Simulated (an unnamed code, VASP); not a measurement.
## TiO2: VASP beside the unnamed code

```xyz
6
Lattice="-1.7963 1.7963 5.5206 1.7963 -1.7963 5.5206 1.7963 1.7963 -5.5206" Properties=species:S:1:pos:R:3 pbc="T T T"
Ti    0.0000    0.0000    0.0000
Ti    0.0000    1.7963    2.7603
O     0.0000    0.0000    2.3793
O     0.0000    1.7963    5.1396
O     0.0000    1.7963    0.3810
O     0.0000    0.0000    8.6618
```

Alike in both runs: task single point; functional PBE; k mesh 8 × 8 × 8; occupations gaussian, width 0.05 eV; no spin polarisation; Hubbard terms Ti d U = 4.0 eV.

|  | VASP | unnamed code |
| --- | --- | --- |
| version | VASP 6.6.1 | unnamed code |
| potentials or method | VASP PAW PBE potentials, release 64 (Ti_sv, O) | scalar-relativistic, plane waves, PAW |
| plane-wave cutoff (eV) | 600 | 520 |
| valence electrons in the cell | 48 | 48 |

VASP gave:

```
gap on the k mesh at the Fermi level (eV)                     : 2.59
least direct gap on the mesh (eV)                             : 2.85
pressure (GPa)                                                : 17.4
traceless stress, the component that is largest in VASP (GPa) : -29.64
rms of the force components (eV/Å)                            : 1.043
```

Q: What did the unnamed code give for the same quantities?

A: gap on the k mesh at the Fermi level (eV): 2.44; least direct gap on the mesh (eV): 2.82; pressure (GPa): 12.8; traceless stress, the component that is largest in VASP (GPa): -25.07; rms of the force components (eV/Å): 1.004.

The programs project onto different local orbitals, so the same U acts differently, and such runs can settle in different states. Atom by atom the forces differ by 0.040 eV/Å (rms over components).

Cost of the runs:

- unnamed code: 17 s of wall time on 2 threads of an Intel Xeon at 2.5 GHz (Skylake/Cascade Lake), started by `dft run input.yaml --threads 2 --pin off --max-ram 4096MiB --backend cpu --events-out ev --progress --plain --runs-dir out`.

Each time is that of a single run on a host shared with other jobs, which can slow it. A time includes anything else that the run computed. The unnamed code was a development build. These times show the scale of the cost.
